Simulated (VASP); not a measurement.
# CoSi2 (Fm-3m) in VASP: notebook

The runs below take CoSi2 through single point, with PBE.

Program: VASP 6.6.1. These are calculated values, not measurements. Logs are shortened: lines on timing, memory, paths and dates and some standing lists are left out, and cuts for length are marked.

### 1 The cell of the first run

It takes space group Fm-3m (No. 225, cubic). The conventional cell has a = 5.436 Å, b = 5.436 Å, c = 5.436 Å, α = 90.00°, β = 90.00°, γ = 90.00°. Within 3.1 Å of Co (site symmetry m-3m) lie 8 Si at 2.35 Å. Si (site symmetry -43m) has 4 Co at 2.35 Å and 6 Si at 2.72 Å within 3.1 Å.

### 2 Single point, PBE, collinear spin, ferromagnetic start (13.38 Å³/atom)

The input, INCAR:

```
SYSTEM = CoSi2
  PREC = Accurate
  ENCUT = 520
  EDIFF = 1E-6
  ISMEAR = -1
  SIGMA = 0.05
  LREAL = .False.
  LASPH = .True.
  NELM = 150
  ALGO = Normal
  ISIF = 2
  LWAVE = .False.
  LCHARG = .True.
  ISPIN = 2
  MAGMOM = 2 0 0
  LORBIT = 11
  LMAXMIX = 4
  GGA = PE
  LELF = .True.
  LVHAR = .True.
  NBANDS = 20
```

The input, KPOINTS:

```
Automatic mesh
0
Gamma
  15 15 15
  0 0 0
```

The input, POSCAR:

```
CoSi2
1.0
    0.0000000000      2.7178001008      2.7178001008
    2.7178001008      0.0000000000      2.7178001008
    2.7178001008      2.7178001008      0.0000000000
Co Si
1 2
Direct
    0.0000000000      0.0000000000      0.0000000000
    0.2500000000      0.2500000000      0.2500000000
    0.7500000000      0.7500000000      0.7500000000
```

Potentials or basis: VASP PAW PBE potentials, release 64 (Co, Si).

On the command line:

```sh
cat potpaw_PBE.64/Co/POTCAR potpaw_PBE.64/Si/POTCAR > POTCAR
mpirun -np 1 vasp_std > vasp.out
```

OUTCAR:

```text
SYSTEM = CoSi2
   PREC = Accurate
   ENCUT = 520
   EDIFF = 1E-6
   ISMEAR = -1
   LREAL = .False.
   LASPH = .True.
   NELM = 150
   ISIF = 2
   ISPIN = 2
   LORBIT = 11
   GGA = PE

 ion  position               nearest neighbor table
   1  0.000  0.000  0.000-   3 2.35   3 2.35   3 2.35   2 2.35   3 2.35   2 2.35   2 2.35   2 2.35

   2  0.250  0.250  0.250-   1 2.35   1 2.35   1 2.35   1 2.35   3 2.72   3 2.72   3 2.72   3 2.72
                             3 2.72   3 2.72
   3  0.750  0.750  0.750-   1 2.35   1 2.35   1 2.35   1 2.35   2 2.72   2 2.72   2 2.72   2 2.72
                             2 2.72   2 2.72

  LATTYP: Found a face centered cubic cell.
 ALAT       =     5.4356002016

  Lattice vectors:

 A1 = (   0.0000000000,   2.7178001008,   2.7178001008)
 A2 = (   2.7178001008,   0.0000000000,   2.7178001008)
 A3 = (   2.7178001008,   2.7178001008,   0.0000000000)

Analysis of symmetry for initial positions (statically):
=====================================================================
 Subroutine PRICEL returns:
 Original cell was already a primitive cell.

 Routine SETGRP: Setting up the symmetry group for a
 face centered cubic supercell.

 Subroutine GETGRP returns: Found 48 space group operations
 (whereof 48 operations were pure point group operations)
 out of a pool of 48 trial point group operations.

The static configuration has the point symmetry O_h .

Analysis of symmetry for dynamics (positions and initial velocities):
=====================================================================
 Subroutine PRICEL returns:
 Original cell was already a primitive cell.

 Routine SETGRP: Setting up the symmetry group for a
 face centered cubic supercell.

 Subroutine GETGRP returns: Found 48 space group operations
 (whereof 48 operations were pure point group operations)
 out of a pool of 48 trial point group operations.

The dynamic configuration has the point symmetry O_h .

Analysis of structural, dynamic, and magnetic symmetry:
=====================================================================
 Subroutine PRICEL returns:
 Original cell was already a primitive cell.

 Routine SETGRP: Setting up the symmetry group for a
 face centered cubic supercell.

 Subroutine GETGRP returns: Found 48 space group operations
 (whereof 48 operations were pure point group operations)
 out of a pool of 48 trial point group operations.

The overall configuration has the point symmetry O_h .

 Subroutine INISYM returns: Found 48 space group operations
[... 124 lines left out ...]
   GGA     = PE    functional components
   LHFCALC =     F    Hartree Fock is set to
   AEXX    =    0.0000 exact exchange contribution
   IVDW    =     0    specifies the selected vdW correction
   LEPSILON=     F    determine dielectric tensor
   LRPA    =     F    only Hartree local field effects (RPA)
 spin polarized calculation
  energy-cutoff  :      520.00
  volume of cell :       40.15
 maximum number of plane-waves:      1103
 NGX is ok and might be reduce to    30

 number of electron      17.0000002 magnetization      -0.0011196

 number of electron      17.0000002 magnetization       0.0000402

 Free energy of the ion-electron system (eV)
  ---------------------------------------------------
  ext. energy  EPLUGINS =         0.00000000
  ---------------------------------------------------
  free energy    TOTEN  =       -19.26079051 eV

  energy without entropy =      -19.25093608  energy(sigma->0) =      -19.25586330

 E-fermi :   9.4872     XC(G=0): -11.5444

 val. band max:        9.4855135168   @ k =  -0.3333   0.2000   0.0000
 cond. band min:       9.4903824929   @ k =   0.4667   0.1333   0.0667
 fundamental gap:      0.0048689761
 Fermi energy:         9.4871539177

 spin component 1

 k-point     1 :       0.0000    0.0000    0.0000
  band No.  band energies     occupation
      1      -3.2793      1.00000
      2       5.6227      1.00000
      3       5.6227      1.00000
      4       5.6227      1.00000
      5       7.7382      1.00000
      6       7.7382      1.00000
[... 541 lines left out ...]
     19      22.1928      0.00000
     20      25.6131      0.00000

 [... further k-points ...]

 spin component 2

 k-point     1 :       0.0000    0.0000    0.0000
  band No.  band energies     occupation
      1      -3.2793      1.00000
      2       5.6226      1.00000
      3       5.6226      1.00000
      4       5.6226      1.00000
      5       7.7382      1.00000
      6       7.7382      1.00000
[... 541 lines left out ...]
     19      22.1932      0.00000
     20      25.6132      0.00000

 [... further k-points ...]

------------------------ aborting loop because EDIFF is reached ----------------------------------------

  FORCE on cell =-STRESS in cart. coord.  units (eV):
  Direction    XX          YY          ZZ          XY          YZ          ZX
  --------------------------------------------------------------------------------------
  -------------------------------------------------------------------------------------
  Total       -1.7377269     -1.7377269     -1.7377269     -0.0000000      0.0000000      0.0000000
  in kB      -69.3441114    -69.3441114    -69.3441114     -0.0000000      0.0000000      0.0000000
  external PRESSURE =     -69.3441114 kB  Pullay stress =       0.0000000 kB

 VOLUME and BASIS-vectors are now :
 -----------------------------------------------------------------------------
  energy-cutoff  :      520.00
  volume of cell :       40.15
      direct lattice vectors                 reciprocal lattice vectors
     0.000000000  2.717800101  2.717800101    -0.183972324  0.183972324  0.183972324
     2.717800101  0.000000000  2.717800101     0.183972324 -0.183972324  0.183972324
     2.717800101  2.717800101  0.000000000     0.183972324  0.183972324 -0.183972324

 POSITION                                       TOTAL-FORCE (eV/Angst)
 -----------------------------------------------------------------------------------
      0.00000      0.00000      0.00000        -0.000000      0.000000     -0.000000
      1.35890      1.35890      1.35890        -0.000000     -0.000000     -0.000000
      4.07670      4.07670      4.07670         0.000000      0.000000      0.000000
 -----------------------------------------------------------------------------------
    total drift:                                0.000000     -0.000000     -0.000000

  FREE ENERGIE OF THE ION-ELECTRON SYSTEM (eV)
  ---------------------------------------------------
  free  energy   TOTEN  =       -19.2607905127 eV

  energy  without entropy=      -19.2509360814  energy(sigma->0) =      -19.25586330

 total charge

# of ion       s       p       d       tot
------------------------------------------
    1        0.517   0.669   7.551   8.737
    2        0.719   0.845   0.000   1.564
    3        0.719   0.845   0.000   1.564
--------------------------------------------------
tot          1.955   2.358   7.551  11.864

 magnetization (x)

# of ion       s       p       d       tot
------------------------------------------
    1        0.000  -0.000  -0.000  -0.000
    2       -0.000  -0.000   0.000  -0.000
    3       -0.000  -0.000   0.000  -0.000
--------------------------------------------------
tot         -0.000  -0.000  -0.000  -0.000
```

OSZICAR:

```text
N       E                     dE             d eps       ncg     rms          rms(c)
DAV:   1     0.669390936907E+02    0.66939E+02   -0.65411E+03  9640   0.804E+02
DAV:   2    -0.157968983409E+02   -0.82736E+02   -0.72165E+02 10128   0.182E+02
DAV:   3    -0.203010386668E+02   -0.45041E+01   -0.43486E+01 11696   0.454E+01
DAV:   4    -0.203766678734E+02   -0.75629E-01   -0.75456E-01 11316   0.531E+00
DAV:   5    -0.203788342798E+02   -0.21664E-02   -0.21661E-02 11944   0.961E-01    0.157E+01
DAV:   6    -0.257967045647E+02   -0.54179E+01   -0.19434E+01 10760   0.888E+01    0.211E+01
DAV:   7    -0.192851777854E+02    0.65115E+01   -0.99633E+00 11876   0.686E+01    0.316E+00
DAV:   8    -0.192936257032E+02   -0.84479E-02   -0.66724E-01 12316   0.581E+00    0.208E+00
DAV:   9    -0.192601595344E+02    0.33466E-01   -0.88813E-02 11544   0.430E+00    0.794E-01
DAV:  10    -0.192606925520E+02   -0.53302E-03   -0.36132E-03 12824   0.565E-01    0.330E-01
DAV:  11    -0.192606560798E+02    0.36472E-04   -0.76814E-04 11988   0.334E-01    0.122E-01
DAV:  12    -0.192607924158E+02   -0.13634E-03   -0.30953E-04 11560   0.194E-01    0.625E-02
DAV:  13    -0.192607900902E+02    0.23256E-05   -0.30871E-05 11668   0.605E-02    0.178E-02
DAV:  14    -0.192607905127E+02   -0.42244E-06   -0.24663E-06 11220   0.141E-02
   1 F= -.19260791E+02 E0= -.19255863E+02  d E =-.985443E-02  mag=    -0.0004
```

stdout:

```text
POSCAR found type information on POSCAR CoSi
 POSCAR found :  2 types and       3 ions
 scaLAPACK will be used
 LDA part: xc-table for (Slater+PW92), standard interpolation
 POSCAR, INCAR and KPOINTS ok, starting setup
 FFT: planning ... GRIDC
 FFT: planning ... GRID_SOFT
 FFT: planning ... GRID
 WAVECAR not read
 entering main loop
```

It took 1.8 min on 1 thread of Intel Xeon 6975P-C (Granite Rapids), shared host; peak memory 0.28 GiB.

Results:

```yaml
Free_energy: -19.2608 eV
Pressure: -6.9 GPa
Net_moment: 0.00 μB per cell
Valence_electrons_inside_the_program's_atomic_spheres: Co 8.74; Si 1.56
```

Levels at points of the mesh, in eV from the Fermi level:
Spin up:
```tsv
k point	band 5	band 6	band 7	band 8	band 9	band 10	band 11	band 12	band 13	band 14
(0.00, 0.00, 0.00)	-1.75	-1.75	0.35	3.25	3.25	3.25	3.45	3.45	3.45	5.51
```
Spin down:
```tsv
k point	band 7	band 8	band 9	band 10	band 11	band 12
(0.00, 0.00, 0.00)	0.35	3.25	3.25	3.25	3.45	3.45
```

Caveat: the cell stands under tension; the moments typed at the start vanished in this run.

### 3 Single point, PBE, collinear spin, ferromagnetic start (13.64 Å³/atom)

This run uses another cell than the first one, of 13.64 Å³/atom.

The input, INCAR:

```
ALGO = Normal
EDIFF = 1E-6
ENCUT = 520
GGA = PE
ISIF = 2
ISMEAR = -1
ISPIN = 2
LASPH = True
LCHARG = True
LELF = True
LMAXMIX = 4
LORBIT = 11
LREAL = False
LVHAR = True
LWAVE = False
MAGMOM = 2 0 0
NBANDS = 20
NELM = 150
PREC = Accurate
SIGMA = 0.05
```

The input, KPOINTS:

```
k-points
0
Gamma
  15 15 15
```

The input, POSCAR:

```
CoSi2
1.0
    0.0000000000      2.7351113962      2.7351113962
    2.7351113962      0.0000000000      2.7351113962
    2.7351113962      2.7351113962      0.0000000000
Co Si
1 2
Direct
    0.0000000000      0.0000000000      0.0000000000
    0.2500000000      0.2500000000      0.2500000000
    0.7500000000      0.7500000000      0.7500000000
```

Potentials or basis: VASP PAW PBE potentials, release 64 (Co, Si).

On the command line:

```sh
cat potpaw_PBE.64/Co/POTCAR potpaw_PBE.64/Si/POTCAR > POTCAR
mpirun -np 1 vasp_std > vasp.out
```

Wall time 99 s (1 thread of Intel Xeon 6975P-C (Granite Rapids), shared host); peak memory 0.28 GiB.

Results (log left out):

```yaml
Free_energy: -19.2208 eV
Pressure: -9.6 GPa
Net_moment: 0.00 μB per cell
Valence_electrons_inside_the_program's_atomic_spheres: Co 8.69; Si 1.55
```

Levels at points of the mesh, in eV from the Fermi level:
Spin up:
| k point | band 5 | band 6 | band 7 | band 8 | band 9 | band 10 | band 11 | band 12 | band 13 | band 14 |
| --- | --- | --- | --- | --- | --- | --- | --- | --- | --- | --- |
| (0.00, 0.00, 0.00) | -1.69 | -1.69 | 0.17 | 3.18 | 3.18 | 3.18 | 3.44 | 3.44 | 3.44 | 5.43 |
Spin down:
| k point | band 5 | band 6 | band 7 | band 8 | band 9 | band 10 | band 11 | band 12 | band 13 | band 14 |
| --- | --- | --- | --- | --- | --- | --- | --- | --- | --- | --- |
| (0.00, 0.00, 0.00) | -1.69 | -1.69 | 0.17 | 3.18 | 3.18 | 3.18 | 3.44 | 3.44 | 3.44 | 5.43 |

Caveat: the cell stands under tension; the moments typed at the start vanished in this run.
